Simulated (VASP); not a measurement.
# Te4Mo3 (R-3) in VASP: single point with r2SCAN

Aim: the single point of Te4Mo3 with r2SCAN.

Everything below comes from runs of VASP 6.6.1. Logs are shortened: lines on timing, memory, paths and dates and some standing lists are left out, and cuts for length are marked.

**1. The cell of the first run**

Symmetry: R-3, No. 148, trigonal system. Conventional cell: a = 10.299 Å, b = 10.299 Å, c = 11.806 Å, α = 90.00°, β = 90.00°, γ = 120.00°. Within 4.1 Å of Te (site symmetry 3) lie 3 Mo at 2.74 Å and 9 Te at 3.67 to 4.00 Å. Te (site symmetry 1) has 4 Mo at 2.74 to 2.86 Å and 10 Te at 3.67 to 4.19 Å within 4.2 Å. Within 3.5 Å of Mo (site symmetry 1) lie 4 Mo at 2.67 to 2.75 Å and 5 Te at 2.74 to 2.86 Å.

**2. Single point, r2SCAN**

POSCAR reads:

```
Te4Mo3
1.0
    5.1497312391      2.9731987188      3.9354070587
   -5.1497312391      2.9731987188      3.9354070587
    0.0000000000     -5.9463974327      3.9354070625
Te Mo
8 6
Direct
    0.2882436785      0.2882436785      0.2882436785
    0.7117563215      0.7117563215      0.7117563215
    0.8820907981      0.6173527034      0.2400460836
    0.2400460836      0.8820907981      0.6173527034
    0.6173527034      0.2400460836      0.8820907981
    0.1179092019      0.3826472966      0.7599539164
    0.7599539164      0.1179092019      0.3826472966
    0.3826472966      0.7599539164      0.1179092019
    0.9545750044      0.2531776252      0.0818783390
    0.0818783390      0.9545750044      0.2531776252
    0.2531776252      0.0818783390      0.9545750044
    0.0454249956      0.7468223748      0.9181216610
    0.9181216610      0.0454249956      0.7468223748
    0.7468223748      0.9181216610      0.0454249956
```

INCAR.step1 reads:

```
SYSTEM = Te4Mo3
PREC = Accurate
ENCUT = 520
ISMEAR = -1
SIGMA = 0.1
LREAL = .False.
LASPH = .True.
NELM = 60
NBANDS = 79
GGA = PE
ALGO = Normal
EDIFF = 1E-4
LWAVE = .True.
LCHARG = .False.
KPAR = 4
```

INCAR.step2 reads:

```
SYSTEM = Te4Mo3
PREC = Accurate
ENCUT = 520
EDIFF = 1E-6
ISMEAR = -1
SIGMA = 0.1
LREAL = .False.
LASPH = .True.
NELM = 60
ALGO = Normal
ISIF = 2
LWAVE = .False.
LCHARG = .False.
METAGGA = R2SCAN
LMIXTAU = .True.
NBANDS = 79
ISTART = 1
KPAR = 4
```

KPOINTS reads:

```
Automatic mesh
0
Gamma
  5 5 5
  0 0 0
```

Potentials or basis: VASP PAW PBE potentials, release 64 (Te, Mo_sv).

Launch:

```sh
$ cat potpaw_PBE.64/Te/POTCAR potpaw_PBE.64/Mo_sv/POTCAR > POTCAR
$ cp INCAR.step1 INCAR
$ mpirun -np 4 vasp_std > vasp.out
$ cp INCAR.step2 INCAR
$ mpirun -np 4 vasp_std > vasp.out
```

OUTCAR:

```text
SYSTEM = Te4Mo3
   PREC = Accurate
   ENCUT = 520
   EDIFF = 1E-6
   ISMEAR = -1
   LREAL = .False.
   LASPH = .True.
   NELM = 60
   ISIF = 2
   METAGGA = R2SCAN
   ISTART = 1

 ion  position               nearest neighbor table
   1  0.288  0.288  0.288-  10 2.74   9 2.74  11 2.74   7 3.67   8 3.67   6 3.67
   2  0.712  0.712  0.712-  13 2.74  12 2.74  14 2.74   4 3.67   5 3.67   3 3.67
   3  0.882  0.617  0.240-  10 2.74  14 2.79  12 2.79   9 2.86   2 3.67
   4  0.240  0.882  0.617-  11 2.74  12 2.79  13 2.79  10 2.86   2 3.67
   5  0.617  0.240  0.882-   9 2.74  13 2.79  14 2.79  11 2.86   2 3.67
   6  0.118  0.383  0.760-  13 2.74  11 2.79   9 2.79  12 2.86   1 3.67
   7  0.760  0.118  0.383-  14 2.74   9 2.79  10 2.79  13 2.86   1 3.67
   8  0.383  0.760  0.118-  12 2.74  10 2.79  11 2.79  14 2.86   1 3.67
   9  0.955  0.253  0.082-  11 2.67  10 2.67   5 2.74   1 2.74  14 2.75  13 2.75   7 2.79   6 2.79
                             3 2.86
  10  0.082  0.955  0.253-   9 2.67  11 2.67   3 2.74   1 2.74  14 2.75  12 2.75   8 2.79   7 2.79
                             4 2.86
  11  0.253  0.082  0.955-   9 2.67  10 2.67   4 2.74   1 2.74  12 2.75  13 2.75   6 2.79   8 2.79
                             5 2.86
  12  0.045  0.747  0.918-  14 2.67  13 2.67   8 2.74   2 2.74  11 2.75  10 2.75   4 2.79   3 2.79
                             6 2.86
  13  0.918  0.045  0.747-  12 2.67  14 2.67   6 2.74   2 2.74  11 2.75   9 2.75   5 2.79   4 2.79
                             7 2.86
  14  0.747  0.918  0.045-  12 2.67  13 2.67   7 2.74   2 2.74   9 2.75  10 2.75   3 2.79   5 2.79
                             8 2.86

  LATTYP: Found a trigonal (rhomboedric) cell.
 ALAT       =     7.1307132304
 COS(alpha) =    -0.0431173801

  Lattice vectors:

 A1 = (   5.1497312391,   2.9731987188,   3.9354070587)
 A2 = (  -5.1497312391,   2.9731987188,   3.9354070587)
 A3 = (   0.0000000000,  -5.9463974327,   3.9354070625)

Analysis of symmetry for initial positions (statically):
=====================================================================
 Subroutine PRICEL returns:
 Original cell was already a primitive cell.

 Routine SETGRP: Setting up the symmetry group for a
 trigonal (rhombohedral) supercell.

 Subroutine GETGRP returns: Found  6 space group operations
 (whereof  6 operations were pure point group operations)
 out of a pool of 12 trial point group operations.

The static configuration has the point symmetry S_6 .

Analysis of symmetry for dynamics (positions and initial velocities):
=====================================================================
 Subroutine PRICEL returns:
 Original cell was already a primitive cell.

 Routine SETGRP: Setting up the symmetry group for a
 trigonal (rhombohedral) supercell.

 Subroutine GETGRP returns: Found  6 space group operations
 (whereof  6 operations were pure point group operations)
 out of a pool of 12 trial point group operations.

The dynamic configuration has the point symmetry S_6 .

 Subroutine INISYM returns: Found  6 space group operations
 (whereof  6 operations are pure point group operations),
 and found     1 'primitive' translations

----------------------------------------------------------------------------------------

                                     Primitive cell

  volume of cell :     361.5342

  direct lattice vectors                    reciprocal lattice vectors
     5.149731239  2.973198719  3.935407059     0.097092446  0.056056350  0.084701107
    -5.149731239  2.973198719  3.935407059    -0.097092446  0.056056350  0.084701107
     0.000000000 -5.946397433  3.935407062     0.000000000 -0.112112699  0.084701107

  length of vectors
     7.130713230  7.130713230  7.130713230     0.140511689  0.140511689  0.140511689

  position of ions in fractional coordinates (direct lattice)
     0.288243679  0.288243679  0.288243679
     0.711756321  0.711756321  0.711756321
     0.882090798  0.617352703  0.240046084
     0.240046084  0.882090798  0.617352703
     0.617352703  0.240046084  0.882090798
     0.117909202  0.382647297  0.759953916
     0.759953916  0.117909202  0.382647297
     0.382647297  0.759953916  0.117909202
     0.954575004  0.253177625  0.081878339
[... 32 lines left out ...]

  Cartesian coordinates                     Fractional coordinates (reciprocal lattice)
     0.019418489  0.011211270  0.016940221     0.200000000 -0.000000000  0.000000000
    -0.019418489  0.011211270  0.016940221    -0.000000000  0.200000000  0.000000000
     0.000000000 -0.022422540  0.016940221    -0.000000000 -0.000000000  0.200000000

  Length of vectors
     0.028102338  0.028102338  0.028102338

  Shift w.r.t. Gamma in fractional coordinates (k-lattice)
     0.000000000  0.000000000  0.000000000

 Subroutine IBZKPT returns following result:
 ===========================================

 Found     23 irreducible k-points:

 Following reciprocal coordinates:
            Coordinates               Weight
  0.000000  0.000000  0.000000      1.000000
  0.200000 -0.000000 -0.000000      6.000000
  0.400000 -0.000000 -0.000000      6.000000
  0.200000  0.200000 -0.000000      6.000000
  0.400000  0.200000 -0.000000      6.000000
 -0.400000  0.000000 -0.200000      6.000000
[... 15 lines left out ...]
  0.400000  0.400000  0.400000      2.000000
 -0.400000  0.400000  0.400000      6.000000
   k-points           NKPTS =     23   k-points in BZ     NKDIM =     23   number of bands    NBANDS=     79
   number of dos      NEDOS =    301   number of ions     NIONS =     14
   total plane-waves  NPLWV = 157464
   dimension x,y,z NGX =    54 NGY =   54 NGZ =   54
   dimension x,y,z NGXF=   108 NGYF=  108 NGZF=  108
   ions per type =               8   6
   NGX,Y,Z   is equivalent  to a cutoff of  12.59, 12.59, 12.59 a.u.
   NGXF,Y,Z  is equivalent  to a cutoff of  25.18, 25.18, 25.18 a.u.
 SYSTEM =  Te4Mo3
   PREC   = accura    normal or accurate (medium, high low for compatibility)
   ISTART =      1    job   : 0-new  1-cont  2-samecut
   ICHARG =      0    charge: 1-file 2-atom 10-const
   ISPIN  =      1    spin polarized calculation?
   LNONCOLLINEAR =      F non collinear calculations
   LSORBIT =      F    spin-orbit coupling
   LASPH  =      T    aspherical Exc in radial PAW
   ENCUT  =  520.0 eV  38.22 Ry    6.18 a.u.  13.26 13.26 13.26*2*pi/ulx,y,z
   NELM   =     60;   NELMIN=  2; NELMDL=  0     # of ELM steps
   EDIFF  = 0.1E-05   stopping-criterion for ELM
   LREAL  =      F    real-space projection
   EDIFFG = 0.1E-04   stopping-criterion for IOM
   NSW    =      0    number of steps for IOM
   IBRION =     -1    ionic relax: 0-MD 1-quasi-New 2-CG
   NFREE  =      0    steps in history (QN), initial steepest desc. (CG)
   ISIF   =      2    stress and relaxation
   ISYM   =      2    0-nonsym 1-usesym 2-fastsym
   POTIM  = 0.5000    time-step for ionic-motion
   TEBEG  =    0.0;   TEEND  =   0.0 temperature during run
   PSTRESS=    0.0 pullay stress
   NELECT =     132.0000    total number of electrons
   NUPDOWN=      -1.0000    fix difference up-down
   EMIN   =  10.00;   EMAX   =-10.00  energy-range for DOS
   EFERMI =   0.00;   METHOD = LEGACY
   ISMEAR =    -1;   SIGMA  =   0.10  broadening in eV -4-tet -1-fermi 0-gaus
   EFERMI_NEDOS =   21; number of points for ismear=-14 and -15
   IALGO  =     38    algorithm
   IMIX   =      4    mixing-type and parameters
     AMIX     =   0.40;   BMIX     =  1.00
     AMIX_MAG =   1.60;   BMIX_MAG =  1.00
  volume/ion in A,a.u.               =      25.82       174.27
  Fermi-wavevector in a.u.,A,eV,Ry     =   1.170082  2.211135 18.627629  1.369092
  Thomas-Fermi vector in A             =   2.306546
   LORBIT       =      0    0 simple, 1 ext, 2 COOP (PROOUT), +10 PAW based schemes
   METAGGA = R2SCAN    functional components
   LHFCALC =     F    Hartree Fock is set to
   AEXX    =    0.0000 exact exchange contribution
   IVDW    =     0    specifies the selected vdW correction
   LEPSILON=     F    determine dielectric tensor
   LRPA    =     F    only Hartree local field effects (RPA)
 non-spin polarized calculation
  energy-cutoff  :      520.00
  volume of cell :      361.53
 maximum number of plane-waves:      9771
 NGX is ok and might be reduce to    54

 number of electron     132.0000006 magnetization

 Free energy of the ion-electron system (eV)
  ---------------------------------------------------
  ext. energy  EPLUGINS =         0.00000000
  ---------------------------------------------------
  free energy    TOTEN  =      -364.13866213 eV

  energy without entropy =     -363.90336134  energy(sigma->0) =     -364.02101173

 E-fermi :   7.1498     XC(G=0): -10.7537

 val. band max:        7.0636172301   @ k =  -0.4000   0.2000   0.0000
 cond. band min:       7.1610109306   @ k =   0.2000  -0.2000  -0.4000
 fundamental gap:      0.0973937005
 Fermi energy:         7.1497983224

 k-point     1 :       0.0000    0.0000    0.0000
  band No.  band energies     occupation
      1     -55.4452      2.00000
      2     -55.3284      2.00000
      3     -55.2958      2.00000
      4     -55.2958      2.00000
      5     -55.2393      2.00000
      6     -55.2393      2.00000
[... 1852 lines left out ...]
     77       9.7872      0.00000
     78       9.8531      0.00000
 [bands above 78 left out]

------------------------ aborting loop because EDIFF is reached ----------------------------------------

  FORCE on cell =-STRESS in cart. coord.  units (eV):
  Direction    XX          YY          ZZ          XY          YZ          ZX
  --------------------------------------------------------------------------------------
  -------------------------------------------------------------------------------------
  Total        2.3316209      2.3316209      2.2070302     -0.0000091     -0.0000000     -0.0000000
  in kB       10.3328256     10.3328256      9.7806889     -0.0000402     -0.0000000     -0.0000000
  external PRESSURE =      10.1487801 kB  Pullay stress =       0.0000000 kB

 VOLUME and BASIS-vectors are now :
 -----------------------------------------------------------------------------
  energy-cutoff  :      520.00
  volume of cell :      361.53
      direct lattice vectors                 reciprocal lattice vectors
     5.149731239  2.973198719  3.935407059     0.097092446  0.056056350  0.084701107
    -5.149731239  2.973198719  3.935407059    -0.097092446  0.056056350  0.084701107
     0.000000000 -5.946397433  3.935407062     0.000000000 -0.112112699  0.084701107

 POSITION                                       TOTAL-FORCE (eV/Angst)
 -----------------------------------------------------------------------------------
      0.00000      0.00000      3.40307        -0.000000      0.000000      0.033928
      0.00000      0.00000      8.40315        -0.000000     -0.000000     -0.033928
      1.36333      3.03073      6.84560         0.000041     -0.024250      0.000102
     -3.30636     -0.33469      6.84560         0.020981      0.012160      0.000102
      1.94303     -2.69605      6.84560        -0.021021      0.012090      0.000102
     -1.36333     -3.03073      4.96062        -0.000041      0.024250     -0.000102
      3.30636      0.33469      4.96062        -0.020981     -0.012160     -0.000102
     -1.94303      2.69605      4.96062         0.021021     -0.012090     -0.000102
      3.61201      3.10401      5.07522        -0.045817     -0.004152      0.021920
     -4.49415      1.57609      5.07522         0.026505     -0.037603      0.021920
      0.88215     -4.68009      5.07522         0.019313      0.041755      0.021920
     -3.61201     -3.10401      6.73100         0.045817      0.004152     -0.021920
      4.49415     -1.57609      6.73100        -0.026505      0.037603     -0.021920
     -0.88215      4.68009      6.73100        -0.019313     -0.041755     -0.021920
 -----------------------------------------------------------------------------------
    total drift:                                0.000000     -0.000000      0.000000

  FREE ENERGIE OF THE ION-ELECTRON SYSTEM (eV)
  ---------------------------------------------------
  free  energy   TOTEN  =      -364.1386621278 eV

  energy  without entropy=     -363.9033613387  energy(sigma->0) =     -364.02101173
```

Wall time 21 min (4 MPI ranks of Oxide Virtual Turin-like, shared host); peak memory 0.72 GiB.

What came out:

```
Free energy            : -364.1387 eV
Pressure               : 1.0 GPa
Largest force          : 0.051 eV/Å
Band gap on the k mesh : zero (filled and empty bands touch)
```

Forces on the atoms (eV/Å):
```
Te   0.000  0.000  0.034
Te   0.000  0.000 -0.034
Te   0.000 -0.024  0.000
Te   0.021  0.012  0.000
Te  -0.021  0.012  0.000
Te   0.000  0.024  0.000
Te  -0.021 -0.012  0.000
Te   0.021 -0.012  0.000
Mo  -0.046 -0.004  0.022
Mo   0.027 -0.038  0.022
Mo   0.019  0.042  0.022
Mo   0.046  0.004 -0.022
Mo  -0.027  0.038 -0.022
Mo  -0.019 -0.042 -0.022
```

Caveat: the PAW data sets were made with another functional, which shifts forces and pressure a little; spin-orbit coupling is left out, which moves the levels of the heavy elements.

The gap in the log of VASP goes by the Fermi energy; the results here count the filled bands.